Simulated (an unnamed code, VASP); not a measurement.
## Two plane-wave programs on BaH2

File INCAR:

```
  PREC = Accurate
  ENCUT = 520
  EDIFF = 1E-6
  ISMEAR = -1
  SIGMA = 0.05
  LREAL = F
  LASPH = T
  NELM = 60
  ALGO = Normal
  ISIF = 2
  LWAVE = F
  LCHARG = F
  GGA = PS
  NBANDS = 36
```

File KPOINTS:

```
Automatic mesh
0
Gamma
  4 7 4
```

POSCAR

```
BaH2
1.0
    6.8369814433      0.0000000000      0.0000000000
    0.0000000000      4.1956034534      0.0000000000
    0.0000000000      0.0000000000      7.9100412517
Ba H
4 8
Direct
    0.7397100000      0.7500000000      0.1113700000
    0.7602900000      0.2500000000      0.6113700000
    0.2397100000      0.7500000000      0.3886300000
    0.2602900000      0.2500000000      0.8886300000
    0.3540000000      0.7500000000      0.0865000000
    0.1460000000      0.2500000000      0.5865000000
    0.8540000000      0.7500000000      0.4135000000
    0.6460000000      0.2500000000      0.9135000000
    0.9570000000      0.7500000000      0.8260000000
    0.5430000000      0.2500000000      0.3260000000
    0.4570000000      0.7500000000      0.6740000000
    0.0430000000      0.2500000000      0.1740000000
```

input.yaml

```yaml
crystal:
  lattice:
    - [6.8369814433, 0.0, 0.0]
    - [0.0, 4.1956034534, 0.0]
    - [0.0, 0.0, 7.9100412517]
  atoms:
    - { symbol: Ba, position: [0.73971, 0.75, 0.11137] }
    - { symbol: Ba, position: [0.76029, 0.25, 0.61137] }
    - { symbol: Ba, position: [0.23971, 0.75, 0.38863] }
    - { symbol: Ba, position: [0.26029, 0.25, 0.88863] }
    - { symbol: H, position: [0.354, 0.75, 0.0865] }
    - { symbol: H, position: [0.146, 0.25, 0.5865] }
    - { symbol: H, position: [0.854, 0.75, 0.4135] }
    - { symbol: H, position: [0.646, 0.25, 0.9135] }
    - { symbol: H, position: [0.957, 0.75, 0.826] }
    - { symbol: H, position: [0.543, 0.25, 0.326] }
    - { symbol: H, position: [0.457, 0.75, 0.674] }
    - { symbol: H, position: [0.043, 0.25, 0.174] }
hamiltonian:
  xc: pbesol
  pseudopotentials: { kind: paw }
kpoints:
  mp_grid: { grid: [4, 7, 4] }
scf:
  occupations: { method: fermi_dirac, width: 0.05 }
output:
  forces: true
  stress: true
  eigenvalues: true
```

Alike in both runs: task single point; functional PBEsol; k mesh 4 × 7 × 4; occupations fermi-dirac, width 0.05 eV; no spin polarisation.

```csv
,VASP,unnamed code
version,VASP 6.6.1,unnamed code
potentials or method,"VASP PAW PBE potentials, release 64 (Ba_sv, H)",unnamed-code PAW
plane-wave cutoff (eV),520,420
valence electrons in the cell,48,48
```

The unnamed code gave:

```
gap on the k mesh at the Fermi level (eV)                     : 2.80
least direct gap on the mesh (eV)                             : 3.27
pressure (GPa)                                                : -1.9
traceless stress, the component that is largest in VASP (GPa) : -0.68
rms of the force components (eV/Å)                            : 0.122
```

What did VASP give for the same quantities?

gap on the k mesh at the Fermi level (eV): 2.77; least direct gap on the mesh (eV): 3.23; pressure (GPa): -1.5; traceless stress, the component that is largest in VASP (GPa): -0.74; rms of the force components (eV/Å): 0.128.

VASP's potentials were made for PBE, not for PBEsol. Atom by atom the forces differ by 0.006 eV/Å (rms over components). With one functional, cell and mesh, what is left measures potentials, basis and numerics.

Spin-orbit coupling is off throughout. Noted on the unnamed code's run: odd divisions of the mesh miss points on the zone boundary, where band edges often lie, so the gap on the mesh can be too wide.

Cost of the runs:

|  | VASP | unnamed code |
| --- | --- | --- |
| wall time | not given | 4.5 s |
| run on | 1 core | 4 threads |
| processor | Intel Xeon Platinum 8259CL (Skylake/Cascade Lake) | Arm Neoverse V2 |
| launch command | `mpirun -np 1 vasp_std > vasp.out` | `dft run input.yaml --threads 4 --pin off --max-ram 11264MiB --backend cpu --events-out ev --progress --plain --runs-dir out` |

Each run was timed once on a host shared with other jobs, which can slow it. A run may also have computed things that aren't shown. The unnamed code was a development build.
